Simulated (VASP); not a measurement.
# Ta (P2_1/m) in VASP: single point with PBEsol

Aim: the single point of Ta with PBEsol.

Everything below comes from runs of VASP 6.6.1. Logs are shortened: lines on timing, memory, paths and dates and some standing lists are left out, and cuts for length are marked.

## Step 1: The cell of the first run

The structure is monoclinic, space group P2_1/m (No. 11). The conventional cell has a = 2.848 Å, b = 5.091 Å, c = 2.867 Å, α = 90.00°, β = 119.35°, γ = 90.00°. Ta (site symmetry m) has 12 Ta at 2.85 to 3.04 Å within 3.8 Å.

## Step 2: Single point, PBEsol (strain +0.0150 x Voigt [0, 0, 0, 0, 0, 1])

Input file INCAR:

```
PREC = Accurate
ENCUT = 520
EDIFF = 1E-7
ISMEAR = 0
SIGMA = 0.15
LREAL = F
LASPH = T
NELM = 80
ALGO = Fast
ISIF = 2
LWAVE = F
LCHARG = T
GGA = PS
LELF = T
LVHAR = T
NBANDS = 18
```

Input file KPOINTS:

```
regular mesh
0
Gamma
  24 24 12
```

Input file POSCAR:

```
Ta
1.0
    2.8669354486      0.0215020159      0.0000000000
   -1.4148464323      2.4720879216      0.0000000000
    0.0000000000      0.0000000000      5.0914149207
Ta
2
Direct
    0.6666666667      0.3333333333      0.7500000000
    0.3333333333      0.6666666667      0.2500000000
```

Potentials or basis: VASP PAW PBE potentials, release 64 (Ta_pv).

Run with:

```console
$ cat potpaw_PBE.64/Ta_pv/POTCAR > POTCAR
$ mpirun -np 1 vasp_std > vasp.out
```

OUTCAR:

```text
PREC = Accurate
   ENCUT = 520
   EDIFF = 1E-7
   ISMEAR = 0
   LREAL = F
   LASPH = T
   NELM = 80
   ISIF = 2
   GGA = PS

 ion  position               nearest neighbor table
   1  0.667  0.333  0.750-   2 3.03   2 3.03   2 3.04   2 3.04   2 3.04   2 3.04
   2  0.333  0.667  0.250-   1 3.03   1 3.03   1 3.04   1 3.04   1 3.04   1 3.04

  Warning from LATTYP: Monoclinic adjustment (A1->A3, A2->A1, A3->A2)!
  LATTYP: Found a simple monoclinic cell.
 ALAT       =     2.8483344465
 B/A-ratio  =     1.7875060027
 C/A-ratio  =     1.0065587921
 COS(beta)  =    -0.4902045492

  Lattice vectors:

 A1 = (  -1.4148464323,   2.4720879216,   0.0000000000)
 A2 = (   0.0000000000,   0.0000000000,   5.0914149207)
 A3 = (   2.8669354486,   0.0215020159,   0.0000000000)

Analysis of symmetry for initial positions (statically):
=====================================================================
 Subroutine PRICEL returns:
 Original cell was already a primitive cell.

 Routine SETGRP: Setting up the symmetry group for a
 simple monoclinic supercell.

 Subroutine GETGRP returns: Found  4 space group operations
 (whereof  2 operations were pure point group operations)
 out of a pool of  4 trial point group operations.

The static configuration has the point symmetry S_2 .
 The point group associated with its full space group is C_2h.

Analysis of symmetry for dynamics (positions and initial velocities):
=====================================================================
 Subroutine PRICEL returns:
 Original cell was already a primitive cell.

 Routine SETGRP: Setting up the symmetry group for a
 simple monoclinic supercell.

 Subroutine GETGRP returns: Found  4 space group operations
 (whereof  2 operations were pure point group operations)
 out of a pool of  4 trial point group operations.

The dynamic configuration has the point symmetry S_2 .
 The point group associated with its full space group is C_2h.

 Subroutine INISYM returns: Found  4 space group operations
 (whereof  2 operations are pure point group operations),
 and found     1 'primitive' translations

----------------------------------------------------------------------------------------

                                     Primitive cell

  volume of cell :      36.2394

  direct lattice vectors                    reciprocal lattice vectors
     2.866935449  0.021502016  0.000000000     0.347313674  0.198777522  0.000000000
    -1.414846432  2.472087922  0.000000000    -0.003020906  0.402787406  0.000000000
     0.000000000  0.000000000  5.091414921     0.000000000  0.000000000  0.196409056

  length of vectors
     2.867016080  2.848334446  5.091414921     0.400174076  0.402798735  0.196409056

  position of ions in fractional coordinates (direct lattice)
     0.666666667  0.333333333  0.750000000
     0.333333333  0.666666667  0.250000000

  ion indices of the primitive-cell ions
   primitive index   ion index
                 1           1
                 2           2

----------------------------------------------------------------------------------------

 KPOINTS: regular mesh

Automatic generation of k-mesh.
 Grid dimensions read from file:
 generate k-points for:   24   24   12

 Generating k-lattice:

  Cartesian coordinates                     Fractional coordinates (reciprocal lattice)
     0.014471403  0.008282397  0.000000000     0.041666667 -0.000000000  0.000000000
    -0.000125871  0.016782809  0.000000000     0.000000000  0.041666667  0.000000000
     0.000000000  0.000000000  0.016367421     0.000000000  0.000000000  0.083333333

  Length of vectors
     0.016673920  0.016783281  0.016367421

  Shift w.r.t. Gamma in fractional coordinates (k-lattice)
     0.000000000  0.000000000  0.000000000

 Subroutine IBZKPT returns following result:
 ===========================================

 Found   2030 irreducible k-points:

 Following reciprocal coordinates:
            Coordinates               Weight
  0.000000  0.000000  0.000000      1.000000
  0.041667 -0.000000  0.000000      2.000000
  0.083333  0.000000  0.000000      2.000000
  0.125000 -0.000000  0.000000      2.000000
  0.166667 -0.000000  0.000000      2.000000
  0.208333 -0.000000  0.000000      2.000000
[... 16 lines left out ...]
  0.375000  0.041667  0.000000      2.000000
  0.416667  0.041667  0.000000      2.000000
 [... further k-points ...]
   k-points           NKPTS =   2030   k-points in BZ     NKDIM =   2030   number of bands    NBANDS=     18
   number of dos      NEDOS =    301   number of ions     NIONS =      2
   total plane-waves  NPLWV =  23040
   dimension x,y,z NGX =    24 NGY =   24 NGZ =   40
   dimension x,y,z NGXF=    48 NGYF=   48 NGZF=   80
   ions per type =               2
   NGX,Y,Z   is equivalent  to a cutoff of  13.92, 14.01, 13.06 a.u.
   NGXF,Y,Z  is equivalent  to a cutoff of  27.83, 28.02, 26.12 a.u.
 SYSTEM =  unknown system
   PREC   = accura    normal or accurate (medium, high low for compatibility)
   ISTART =      0    job   : 0-new  1-cont  2-samecut
   ICHARG =      2    charge: 1-file 2-atom 10-const
   ISPIN  =      1    spin polarized calculation?
   LNONCOLLINEAR =      F non collinear calculations
   LSORBIT =      F    spin-orbit coupling
   LASPH  =      T    aspherical Exc in radial PAW
   ENCUT  =  520.0 eV  38.22 Ry    6.18 a.u.   5.33  5.30  9.47*2*pi/ulx,y,z
   NELM   =     80;   NELMIN=  2; NELMDL= -5     # of ELM steps
   EDIFF  = 0.1E-06   stopping-criterion for ELM
   LREAL  =      F    real-space projection
   EDIFFG = 0.1E-05   stopping-criterion for IOM
   NSW    =      0    number of steps for IOM
   IBRION =     -1    ionic relax: 0-MD 1-quasi-New 2-CG
   NFREE  =      0    steps in history (QN), initial steepest desc. (CG)
   ISIF   =      2    stress and relaxation
   ISYM   =      2    0-nonsym 1-usesym 2-fastsym
   POTIM  = 0.5000    time-step for ionic-motion
   TEBEG  =    0.0;   TEEND  =   0.0 temperature during run
   PSTRESS=    0.0 pullay stress
   NELECT =      22.0000    total number of electrons
   NUPDOWN=      -1.0000    fix difference up-down
   EMIN   =  10.00;   EMAX   =-10.00  energy-range for DOS
   EFERMI =   0.00;   METHOD = LEGACY
   ISMEAR =     0;   SIGMA  =   0.15  broadening in eV -4-tet -1-fermi 0-gaus
   EFERMI_NEDOS =   21; number of points for ismear=-14 and -15
   IALGO  =     68    algorithm
   IMIX   =      4    mixing-type and parameters
     AMIX     =   0.40;   BMIX     =  1.00
     AMIX_MAG =   1.60;   BMIX_MAG =  1.00
  volume/ion in A,a.u.               =      18.12       122.28
  Fermi-wavevector in a.u.,A,eV,Ry     =   1.386188  2.619516 26.143838  1.921518
  Thomas-Fermi vector in A             =   2.510528
   LORBIT       =      0    0 simple, 1 ext, 2 COOP (PROOUT), +10 PAW based schemes
   GGA     = PS    functional components
   LHFCALC =     F    Hartree Fock is set to
   AEXX    =    0.0000 exact exchange contribution
   IVDW    =     0    specifies the selected vdW correction
   LEPSILON=     F    determine dielectric tensor
   LRPA    =     F    only Hartree local field effects (RPA)
 non-spin polarized calculation
 RMM-DIIS sequential band-by-band and
 Gauss-broadening in eV      SIGMA  =   0.15
  energy-cutoff  :      520.00
  volume of cell :       36.24
 maximum number of plane-waves:       993
 NGX is ok and might be reduce to    24

 number of electron      22.0000000 magnetization

 Free energy of the ion-electron system (eV)
  ---------------------------------------------------
  ext. energy  EPLUGINS =         0.00000000
  ---------------------------------------------------
  free energy    TOTEN  =       -24.52275427 eV

  energy without entropy =      -24.49499315  energy(sigma->0) =      -24.50887371

 E-fermi :   5.6936     XC(G=0): -12.6858

 val. band max:        5.6920136319   @ k =   0.1250  -0.0000   0.1667
 cond. band min:       5.6936438012   @ k =  -0.1667   0.0833   0.5000
 fundamental gap:      0.0016301693
 Fermi energy:         5.6935520747

 k-point     1 :       0.0000    0.0000    0.0000
  band No.  band energies     occupation
      1     -28.8044      2.00000
      2     -27.8679      2.00000
      3     -27.7708      2.00000
      4     -27.7362      2.00000
      5     -27.6762      2.00000
      6     -27.6417      2.00000
[... 10 lines left out ...]
     17      10.9861      0.00000
     18      11.0940      0.00000

 k-point     2 :       0.0417   -0.0000    0.0000
  band No.  band energies     occupation
      1     -28.7982      2.00000
      2     -27.8687      2.00000
      3     -27.7902      2.00000
      4     -27.7424      2.00000
      5     -27.6960      2.00000
      6     -27.6460      2.00000
[... 10 lines left out ...]
     17      11.1081      0.00000
     18      11.1711      0.00000

 k-point     3 :       0.0833    0.0000    0.0000
  band No.  band energies     occupation
      1     -28.7798      2.00000
      2     -27.8712      2.00000
      3     -27.8482      2.00000
      4     -27.7598      2.00000
      5     -27.7540      2.00000
      6     -27.6570      2.00000
[... 10 lines left out ...]
     17      11.2000      0.00000
     18      11.5894      0.00000

 k-point     4 :       0.1250   -0.0000    0.0000
  band No.  band energies     occupation
      1     -28.7500      2.00000
      2     -27.9409      2.00000
      3     -27.8756      2.00000
      4     -27.8492      2.00000
      5     -27.7829      2.00000
      6     -27.6737      2.00000
[... 375 lines left out ...]
      4     -27.9843      2.00000
      5     -27.9566      2.00000
      6     -27.8282      2.00000
[... 10 lines left out ...]
     17      11.4779      0.00000
     18      13.8536      0.00000

 k-point    23 :       0.3750    0.0417    0.0000
  band No.  band energies     occupation
      1     -28.7774      2.00000
      2     -28.6562      2.00000
      3     -28.4002      2.00000
      4     -28.0106      2.00000
      5     -27.9810      2.00000
      6     -27.8487      2.00000
[... 10 lines left out ...]
     17      11.8281      0.00000
     18      13.9986      0.00000

 k-point    24 :       0.4167    0.0417    0.0000
  band No.  band energies     occupation
      1     -28.8471      2.00000
      2     -28.7212      2.00000
      3     -28.3563      2.00000
      4     -28.0290      2.00000
      5     -28.0035      2.00000
      6     -27.8632      2.00000
[... 10 lines left out ...]
     17      12.4801      0.00000
     18      14.1593      0.00000

 [... further k-points ...]

------------------------ aborting loop because EDIFF is reached ----------------------------------------

  FORCE on cell =-STRESS in cart. coord.  units (eV):
  Direction    XX          YY          ZZ          XY          YZ          ZX
  --------------------------------------------------------------------------------------
  -------------------------------------------------------------------------------------
  Total        0.0388135      0.0387095      0.0045537     -0.1169942      0.0000000      0.0000000
  in kB        1.7159812      1.7113861      0.2013224     -5.1724259      0.0000000      0.0000000
  external PRESSURE =       1.2095632 kB  Pullay stress =       0.0000000 kB

 VOLUME and BASIS-vectors are now :
 -----------------------------------------------------------------------------
  energy-cutoff  :      520.00
  volume of cell :       36.24
      direct lattice vectors                 reciprocal lattice vectors
     2.866935449  0.021502016  0.000000000     0.347313674  0.198777522  0.000000000
    -1.414846432  2.472087922  0.000000000    -0.003020906  0.402787406  0.000000000
     0.000000000  0.000000000  5.091414921     0.000000000  0.000000000  0.196409056

 POSITION                                       TOTAL-FORCE (eV/Angst)
 -----------------------------------------------------------------------------------
      1.43967      0.83836      3.81856         0.074883     -0.000406      0.000000
      0.01241      1.65523      1.27285        -0.074883      0.000406      0.000000
 -----------------------------------------------------------------------------------
    total drift:                               -0.000000      0.000000     -0.000000

  FREE ENERGIE OF THE ION-ELECTRON SYSTEM (eV)
  ---------------------------------------------------
  free  energy   TOTEN  =       -24.5227542703 eV

  energy  without entropy=      -24.4949931450  energy(sigma->0) =      -24.50887371
```

It took 17 min on 1 thread of AMD EPYC 9R45 (Zen 5), shared host; peak memory 1 GiB.

What came out:

```yaml
Free_energy: -24.5228 eV
Pressure: 0.1 GPa
Largest_force: 0.075 eV/Å
Band_gap_on_the_k_mesh: zero (bands 11 and 12 overlap by 2.47 eV)
```

Forces on the atoms (eV/Å):
```
Ta   0.075  0.000  0.000
Ta  -0.075  0.000  0.000
```

Stress tensor (GPa, compression positive):
```
 0.17 -0.52  0.00
-0.52  0.17  0.00
 0.00  0.00  0.02
```

Caveat: the cell differs from its parent crystal (strain +0.0150 x Voigt [0, 0, 0, 0, 0, 1]); the PAW data sets were made with another functional, which shifts forces and pressure a little; spin-orbit coupling is left out, which moves the levels of the heavy elements.
